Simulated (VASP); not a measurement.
The system is Ni.

```
Ni
1.0
     0.00000    1.73306    1.73306
     1.73306    0.00000    1.73306
     1.73306    1.73306    0.00000
Ni
1
Cartesian
  0.0000 0.0000 0.0000
```

Base run:

| Item | Value |
| --- | --- |
| Program | VASP 6.6.1 |
| Functional | r2SCAN |
| Potentials or basis | VASP PAW PBE potentials, release 64 (Ni) |
| Cutoff | 520 eV |
| k mesh | 9 × 9 × 9 |
| Occupations | fermi-dirac, width 0.1 eV |
| Spin | no spin polarisation |

Its results: band gap on the k mesh zero (band 5 reaches 9.74 eV, above the bottom of band 6 at 8.67 eV); pressure 0.3 GPa.

Task: The run is repeated on the same cell with these changes: k mesh from 9 × 9 × 9 to 25 × 25 × 25. What comes out?

Result: Band gap on the k mesh zero (band 5 reaches 9.80 eV, above the bottom of band 6 at 8.68 eV); pressure 0.7 GPa.

Caveats: the PAW data sets were made with another functional, which shifts forces and pressure a little; the run has no spin polarisation.

Run times: of two timed runs behind this (r2SCAN single point), the shorter took 10 s of wall time and the longer 2 min, on one MPI rank of AMD EPYC 9R45 (Zen 5) or Intel Xeon 6975P-C (Granite Rapids). Launch command: `mpirun -np 1 vasp_std > vasp.out`. The hosts were shared with other jobs, which can slow a run.
